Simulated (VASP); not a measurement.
# MgF2 (P4_2/mnm) in VASP: a series of runs

The runs below take MgF2 through single point, with PBE.

All numbers are computed with VASP 6.6.1; they aren't measurements. Logs are shortened: lines on timing, memory, paths and dates and some standing lists are left out, and cuts for length are marked.

## (1) The cell of the first run

It takes space group P4_2/mnm (No. 136, tetragonal). The conventional cell has a = 4.625 Å, b = 4.625 Å, c = 3.052 Å, α = 90.00°, β = 90.00°, γ = 90.00°. Mg (site symmetry mmm) has 6 F at 1.98 to 2.00 Å within 2.6 Å. F (site symmetry m2m) has 3 Mg at 1.98 to 2.00 Å and 1 F at 2.58 Å within 2.6 Å.

## (2) Single point, PBE

The input, INCAR:

```
PREC = Accurate
ENCUT = 600
EDIFF = 1E-6
ISMEAR = 0
SIGMA = 0.01
LREAL = F
LASPH = T
NELM = 120
ALGO = Normal
ISIF = 2
LWAVE = F
LCHARG = F
GGA = PE
NBANDS = 25
GGA_COMPAT = F
```

The input, KPOINTS:

```
regular mesh
0
Gamma
  2 2 3
```

The input, POSCAR:

```
MgF2
1.0
    4.6250000000      0.0000000000      0.0000000000
    0.0000000000      4.6250000000      0.0000000000
    0.0000000000      0.0000000000      3.0520000000
Mg F
2 4
Direct
    0.0000000000      0.0000000000      0.0000000000
    0.5000000000      0.5000000000      0.5000000000
    0.3030000000      0.3030000000      0.0000000000
    0.1970000000      0.8030000000      0.5000000000
    0.6970000000      0.6970000000      0.0000000000
    0.8030000000      0.1970000000      0.5000000000
```

Potentials or basis: VASP PAW PBE potentials, release 64 (Mg, F).

Started as:

```console
cat potpaw_PBE.64/Mg/POTCAR potpaw_PBE.64/F/POTCAR > POTCAR
mpirun -np 1 vasp_std > vasp.out
```

OUTCAR:

```text
PREC = Accurate
   ENCUT = 600
   EDIFF = 1E-6
   ISMEAR = 0
   LREAL = F
   LASPH = T
   NELM = 120
   ISIF = 2
   GGA = PE

 ion  position               nearest neighbor table
   1  0.000  0.000  0.000-   3 1.98   5 1.98   4 2.00   6 2.00   4 2.00   6 2.00   2 3.61   2 3.61
                             2 3.61   2 3.61   2 3.61   2 3.61   2 3.61   2 3.61
   2  0.500  0.500  0.500-   4 1.98   6 1.98   5 2.00   3 2.00   3 2.00   5 2.00   1 3.61   1 3.61
                             1 3.61   1 3.61   1 3.61   1 3.61   1 3.61   1 3.61
   3  0.303  0.303  0.000-   1 1.98   2 2.00   2 2.00
   4  0.197  0.803  0.500-   2 1.98   1 2.00   1 2.00
   5  0.697  0.697  0.000-   1 1.98   2 2.00   2 2.00
   6  0.803  0.197  0.500-   2 1.98   1 2.00   1 2.00

  LATTYP: Found a simple tetragonal cell.
 ALAT       =     4.6250000000
 C/A-ratio  =     0.6598918919

  Lattice vectors:

 A1 = (   4.6250000000,   0.0000000000,   0.0000000000)
 A2 = (   0.0000000000,   4.6250000000,   0.0000000000)
 A3 = (   0.0000000000,   0.0000000000,   3.0520000000)

Analysis of symmetry for initial positions (statically):
=====================================================================
 Subroutine PRICEL returns:
 Original cell was already a primitive cell.

 Routine SETGRP: Setting up the symmetry group for a
 simple tetragonal supercell.

 Subroutine GETGRP returns: Found 16 space group operations
 (whereof  8 operations were pure point group operations)
 out of a pool of 16 trial point group operations.

The static configuration has the point symmetry D_2h.
 The point group associated with its full space group is D_4h.

Analysis of symmetry for dynamics (positions and initial velocities):
=====================================================================
 Subroutine PRICEL returns:
 Original cell was already a primitive cell.

 Routine SETGRP: Setting up the symmetry group for a
 simple tetragonal supercell.

 Subroutine GETGRP returns: Found 16 space group operations
 (whereof  8 operations were pure point group operations)
 out of a pool of 16 trial point group operations.

The dynamic configuration has the point symmetry D_2h.
 The point group associated with its full space group is D_4h.

 Subroutine INISYM returns: Found 16 space group operations
 (whereof  8 operations are pure point group operations),
 and found     1 'primitive' translations

----------------------------------------------------------------------------------------

                                     Primitive cell

[... 84 lines left out ...]
   NFREE  =      0    steps in history (QN), initial steepest desc. (CG)
   ISIF   =      2    stress and relaxation
   ISYM   =      2    0-nonsym 1-usesym 2-fastsym
   POTIM  = 0.5000    time-step for ionic-motion
   TEBEG  =    0.0;   TEEND  =   0.0 temperature during run
   PSTRESS=    0.0 pullay stress
   NELECT =      32.0000    total number of electrons
   NUPDOWN=      -1.0000    fix difference up-down
   EMIN   =  10.00;   EMAX   =-10.00  energy-range for DOS
   EFERMI =   0.00;   METHOD = LEGACY
   ISMEAR =     0;   SIGMA  =   0.01  broadening in eV -4-tet -1-fermi 0-gaus
   EFERMI_NEDOS =   21; number of points for ismear=-14 and -15
   IALGO  =     38    algorithm
   IMIX   =      4    mixing-type and parameters
     AMIX     =   0.40;   BMIX     =  1.00
     AMIX_MAG =   1.60;   BMIX_MAG =  1.00
  volume/ion in A,a.u.               =      10.88        73.43
  Fermi-wavevector in a.u.,A,eV,Ry     =   1.290790  2.439239 22.669184  1.666138
  Thomas-Fermi vector in A             =   2.422600
   LORBIT       =      0    0 simple, 1 ext, 2 COOP (PROOUT), +10 PAW based schemes
   GGA     = PE    functional components
   LHFCALC =     F    Hartree Fock is set to
   AEXX    =    0.0000 exact exchange contribution
   IVDW    =     0    specifies the selected vdW correction
   LEPSILON=     F    determine dielectric tensor
   LRPA    =     F    only Hartree local field effects (RPA)
 non-spin polarized calculation
 Gauss-broadening in eV      SIGMA  =   0.01
  energy-cutoff  :      600.00
  volume of cell :       65.28
 maximum number of plane-waves:      2192
 NGX is ok and might be reduce to    40

 number of electron      32.0000022 magnetization

 Free energy of the ion-electron system (eV)
  ---------------------------------------------------
  ext. energy  EPLUGINS =         0.00000000
  ---------------------------------------------------
  free energy    TOTEN  =       -31.51183260 eV

  energy without entropy =      -31.51183260  energy(sigma->0) =      -31.51183260

 E-fermi :  -1.1412     XC(G=0):  -9.7292

 val. band max:       -1.2098255633   @ k =   0.0000   0.0000   0.0000
 cond. band min:       5.8840639503   @ k =   0.0000   0.0000   0.0000
 fundamental gap:      7.0938895136
 Fermi energy:        -1.1411836708

 k-point     1 :       0.0000    0.0000    0.0000
  band No.  band energies     occupation
      1     -21.9566      2.00000
      2     -21.1542      2.00000
      3     -21.1542      2.00000
      4     -21.0621      2.00000
      5      -5.2841      2.00000
      6      -3.7066      2.00000
[... 157 lines left out ...]
     24      14.5195      0.00000
     25      16.8440      0.00000

------------------------ aborting loop because EDIFF is reached ----------------------------------------

  FORCE on cell =-STRESS in cart. coord.  units (eV):
  Direction    XX          YY          ZZ          XY          YZ          ZX
  --------------------------------------------------------------------------------------
  -------------------------------------------------------------------------------------
  Total        1.3824980      1.3824980      1.5321269      0.0000000      0.0000000      0.0000000
  in kB       33.9286906     33.9286906     37.6008206      0.0000000      0.0000000      0.0000000
  external PRESSURE =      35.1527339 kB  Pullay stress =       0.0000000 kB

 VOLUME and BASIS-vectors are now :
 -----------------------------------------------------------------------------
  energy-cutoff  :      600.00
  volume of cell :       65.28
      direct lattice vectors                 reciprocal lattice vectors
     4.625000000  0.000000000  0.000000000     0.216216216  0.000000000  0.000000000
     0.000000000  4.625000000  0.000000000     0.000000000  0.216216216  0.000000000
     0.000000000  0.000000000  3.052000000     0.000000000  0.000000000  0.327653997

 POSITION                                       TOTAL-FORCE (eV/Angst)
 -----------------------------------------------------------------------------------
      0.00000      0.00000      0.00000         0.000000      0.000000      0.000000
      2.31250      2.31250      1.52600         0.000000      0.000000      0.000000
      1.40137      1.40137      0.00000        -0.013771     -0.013771     -0.000000
      0.91113      3.71387      1.52600         0.013771     -0.013771     -0.000000
      3.22363      3.22363      0.00000         0.013771      0.013771      0.000000
      3.71387      0.91113      1.52600        -0.013771      0.013771      0.000000
 -----------------------------------------------------------------------------------
    total drift:                                0.000000     -0.000000     -0.000000

  FREE ENERGIE OF THE ION-ELECTRON SYSTEM (eV)
  ---------------------------------------------------
  free  energy   TOTEN  =       -31.5118326022 eV

  energy  without entropy=      -31.5118326022  energy(sigma->0) =      -31.51183260
```

OSZICAR:

```text
N       E                     dE             d eps       ncg     rms          rms(c)
DAV:   1     0.191831376822E+03    0.19183E+03   -0.19400E+04   316   0.136E+03
DAV:   2    -0.246200959940E+02   -0.21645E+03   -0.20700E+03   363   0.304E+02
DAV:   3    -0.340400653199E+02   -0.94200E+01   -0.93926E+01   374   0.611E+01
DAV:   4    -0.340957677383E+02   -0.55702E-01   -0.55698E-01   327   0.528E+00
DAV:   5    -0.340960462612E+02   -0.27852E-03   -0.27852E-03   363   0.367E-01    0.101E+01
DAV:   6    -0.314624903610E+02    0.26336E+01   -0.82756E+00   320   0.206E+01    0.299E+00
DAV:   7    -0.314813298304E+02   -0.18839E-01   -0.85997E-02   335   0.195E+00    0.192E+00
DAV:   8    -0.315111089024E+02   -0.29779E-01   -0.57926E-02   318   0.233E+00    0.201E-01
DAV:   9    -0.315113178760E+02   -0.20897E-03   -0.11802E-03   375   0.240E-01    0.793E-02
DAV:  10    -0.315118331939E+02   -0.51532E-03   -0.44480E-04   335   0.151E-01    0.171E-02
DAV:  11    -0.315118326022E+02    0.59167E-06   -0.83271E-06   350   0.248E-02
   1 F= -.31511833E+02 E0= -.31511833E+02  d E =-.162013E-23
```

Run time: 21 s. Hardware: 1 thread of Intel Xeon 8259CL, shared host; peak memory 0.18 GiB.

Results:

| Property | Result |
| --- | --- |
| Free energy | -31.5118 eV |
| Pressure | 3.5 GPa |
| Largest force | 0.019 eV/Å |
| Band gap on the k mesh | 7.09 eV |

Forces on the atoms (eV/Å):
```
Mg   0.000  0.000  0.000
Mg   0.000  0.000  0.000
F   -0.014 -0.014  0.000
F    0.014 -0.014  0.000
F    0.014  0.014  0.000
F   -0.014  0.014  0.000
```

Caveat: the k points lie up to 0.69 Å⁻¹ apart.

## (3) Single point, PBE

The input, INCAR:

```
PREC     = Accurate       # precision mode
ENCUT    = 600            # plane-wave cutoff, eV
EDIFF    = 1E-6           # SCF threshold, eV
ISMEAR   = 0              # smearing method
SIGMA    = 0.01           # smearing width, eV
LREAL    = F              # projectors in reciprocal space
LASPH    = T              # aspherical terms in the spheres
NELM     = 120            # most SCF steps
ALGO     = Normal         # electronic algorithm
ISIF     = 2              # what is computed and relaxed
LWAVE    = F              # write WAVECAR
LCHARG   = T              # write CHGCAR
GGA      = PE             # functional
LELF     = T              # ELF
LVHAR    = T            
NBANDS   = 25             # bands
GGA_COMPAT= F
```

The input, KPOINTS:

```
regular mesh
0
Gamma
  3 3 4
```

POSCAR is that of step 2.

Potentials or basis: VASP PAW PBE potentials, release 64 (Mg, F).

Started as:

```console
cat potpaw_PBE.64/Mg/POTCAR potpaw_PBE.64/F/POTCAR > POTCAR
mpirun -np 1 vasp_std > vasp.out
```

Wall time 27 s (1 thread of Intel Xeon 8259CL, shared host); peak memory 0.18 GiB.

Results (log left out):

```
Free energy            : -31.5207 eV
Pressure               : 3.5 GPa
Largest force          : 0.022 eV/Å
Band gap on the k mesh : 7.10 eV
```

Forces in eV/Å, atoms in the order of the input:
```
Mg   0.000  0.000  0.000
Mg   0.000  0.000  0.000
F   -0.015 -0.015  0.000
F    0.015 -0.015  0.000
F    0.015  0.015  0.000
F   -0.015  0.015  0.000
```

Stress tensor (GPa, compression positive):
```
3.41 0.00 0.00
0.00 3.41 0.00
0.00 0.00 3.63
```

Levels at points of the mesh, in eV from the valence-band top:
| k point | band 13 | band 14 | band 15 | band 16 | band 17 | band 18 | band 19 | band 20 |
| --- | --- | --- | --- | --- | --- | --- | --- | --- |
| (0.00, 0.00, 0.00) | -0.73 | -0.32 | -0.32 | 0.00 | 7.10 | 12.25 | 12.25 | 13.73 |
| (0.00, 0.00, 0.50) | -1.15 | -1.15 | -0.85 | -0.85 | 11.84 | 11.84 | 14.97 | 14.97 |

Caveat: the k points lie up to 0.51 Å⁻¹ apart.

## (4) Single point, PBE

The input, INCAR:

```
PREC = Accurate
ENCUT = 600
EDIFF = 1E-6
ISMEAR = 0
SIGMA = 0.01
LREAL = F
LASPH = T
NELM = 120
ALGO = Normal
ISIF = 2
LWAVE = F
LCHARG = F
GGA = PE
NBANDS = 25
GGA_COMPAT = F
```

The input, KPOINTS:

```
regular mesh
0
Gamma
  4 4 5
```

POSCAR is that of step 3.

Started as:

```console
cat potpaw_PBE.64/Mg/POTCAR potpaw_PBE.64/F/POTCAR > POTCAR
mpirun -np 1 vasp_std > vasp.out
```

Run time: 41 s. Hardware: 1 thread of Intel Xeon 8259CL, shared host; peak memory 0.19 GiB.

The run converged. Its results:

* Free energy: -31.5211 eV
* Pressure: 3.5 GPa
* Largest force: 0.022 eV/Å
* Band gap on the k mesh: 7.10 eV

Forces in eV/Å, atoms in the order of the input:
```
Mg   0.000  0.000  0.000
Mg   0.000  0.000  0.000
F   -0.015 -0.015  0.000
F    0.015 -0.015  0.000
F    0.015  0.015  0.000
F   -0.015  0.015  0.000
```

Stress tensor (GPa, compression positive):
```
3.41 0.00 0.00
0.00 3.41 0.00
0.00 0.00 3.62
```

Levels at points of the mesh, in eV from the valence-band top:
```csv
k point,band 12,band 13,band 14,band 15,band 16,band 17,band 18,band 19,band 20,band 21
"(0.00, 0.00, 0.00)",-1.22,-0.73,-0.32,-0.32,0.00,7.10,12.25,12.25,13.73,14.46
"(0.50, 0.00, 0.00)",-1.38,-0.98,-0.98,-0.38,-0.38,9.50,9.50,13.50,13.50,15.55
"(0.50, 0.50, 0.00)",-1.28,-0.95,-0.95,-0.77,-0.77,11.21,11.21,11.30,11.30,17.44
```

Caveat: the cell stands under pressure.

## (5) Single point, PBE

The input, INCAR:

```
SYSTEM = MgF2
PREC     = Accurate       ! precision mode
ENCUT    = 600            ! plane-wave cutoff, eV
EDIFF    = 1E-6           ! SCF threshold, eV
ISMEAR   = 0              ! smearing method
SIGMA    = 0.01           ! smearing width, eV
LREAL    = .False.        ! projectors in reciprocal space
LASPH    = .True.         ! aspherical terms in the spheres
NELM     = 120            ! most SCF steps
ALGO     = Normal         ! electronic algorithm
ISIF     = 2              ! what is computed and relaxed
LWAVE    = .False.        ! write WAVECAR
LCHARG   = .False.        ! write CHGCAR
GGA      = PE             ! functional
NBANDS   = 25             ! bands
GGA_COMPAT= .False.
```

The input, KPOINTS:

```
Automatic mesh
0
Gamma
  4 4 6
  0 0 0
```

POSCAR is that of step 4.

Started as:

```console
cat potpaw_PBE.64/Mg/POTCAR potpaw_PBE.64/F/POTCAR > POTCAR
mpirun -np 1 vasp_std > vasp.out
```

It took 52 s on 1 thread of Intel Xeon 8259CL, shared host; peak memory 0.2 GiB.

Results (log left out):

| Item | Value |
| --- | --- |
| Free energy | -31.5212 eV |
| Pressure | 3.5 GPa |
| Largest force | 0.022 eV/Å |
| Band gap on the k mesh | 7.10 eV |

Forces on the atoms (eV/Å):
```
Mg   0.000  0.000  0.000
Mg   0.000  0.000  0.000
F   -0.015 -0.015  0.000
F    0.015 -0.015  0.000
F    0.015  0.015  0.000
F   -0.015  0.015  0.000
```

Stress tensor (GPa, compression positive):
```
3.41 0.00 0.00
0.00 3.41 0.00
0.00 0.00 3.62
```

Levels at points of the mesh, in eV from the valence-band top:
```
           k point  band 14  band 15  band 16  band 17  band 18  band 19
(0.00, 0.00, 0.00)    -0.32    -0.32     0.00     7.10    12.25    12.25
(0.50, 0.00, 0.00)    -0.98    -0.38    -0.38     9.50     9.50    13.50
(0.50, 0.50, 0.00)    -0.95    -0.77    -0.77    11.21    11.21    11.30
(0.00, 0.00, 0.50)    -1.15    -0.85    -0.85    11.84    11.84    14.96
(0.50, 0.00, 0.50)    -0.73    -0.66    -0.66    12.75    12.75    13.46
(0.50, 0.50, 0.50)    -0.61    -0.48    -0.48    13.30    13.30    13.33
```

Caveat: the cell stands under pressure.

## (6) The runs side by side

```tsv
k mesh	gap on the mesh (eV)	pressure (GPa)	largest force (eV/Å)
2 × 2 × 3	7.09	3.5	0.02
3 × 3 × 4	7.10	3.5	0.02
4 × 4 × 5	7.10	3.5	0.02
4 × 4 × 6	7.10	3.5	0.02
```

Alike in all rows: task single point; level PBE; potentials or basis VASP PAW PBE potentials, release 64 (Mg, F); no spin polarisation; cell as given; cutoff (eV) 600; smearing gaussian 0.01 eV.

Caveats: some runs use coarse meshes; the cell stands under pressure (at least some runs).

Total energies depend on the potentials used, so only differences within one code and one set of settings carry meaning.
